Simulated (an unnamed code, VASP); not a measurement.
**One calculation of PtSe2, two programs**

```xyz
3
Lattice="3.7287 0.0000 0.0000 -1.8643 3.2291 0.0000 0.0000 0.0000 5.2244" Properties=species:S:1:pos:R:3 pbc="T T T"
Pt    0.0000    0.0000    0.0000
Se    0.0000    2.1527    1.2979
Se    1.8643    1.0764    3.9264
```

Change from the starting cell: uniaxial_z strain -1.0%.

Alike in both runs: task single point; functional r2SCAN; k mesh 12 × 12 × 6; occupations fermi-dirac, width 0.02 eV; no spin polarisation.

|  | VASP | unnamed code |
| --- | --- | --- |
| version | VASP 6.6.1 | unnamed code |
| potentials or method | VASP PAW PBE potentials, release 64 (Pt, Se) | plane waves, PAW |
| plane-wave cutoff (eV) | 550 | 500 |
| valence electrons in the cell | 22 | 50 |

```tsv
	VASP	unnamed code	unnamed code less VASP
pressure (GPa)	1.7	1.7	-0.09
rms of the force components (eV/Å)	0.008	0.015	+0.0064
```

VASP's potentials were made for PBE, not for r2SCAN. Atom by atom the forces differ by 0.006 eV/Å (rms over components). VASP's potentials hold 22 valence electrons a cell and the unnamed code's 50, so a difference there can come from the potentials and not from the codes.

Spin-orbit coupling is off throughout.

Time and hardware:

- unnamed code: 7.5 s of wall time on 2 threads of an AMD EPYC 7R13 (Zen 3), started by `dft run input.yaml --threads 2 --pin off --max-ram 29491MiB --backend cpu --events-out ev --progress --plain --runs-dir out`.

Each time is that of a single run on a shared host, so it is rough. A run may also have computed things that aren't shown. The unnamed code was a development build.
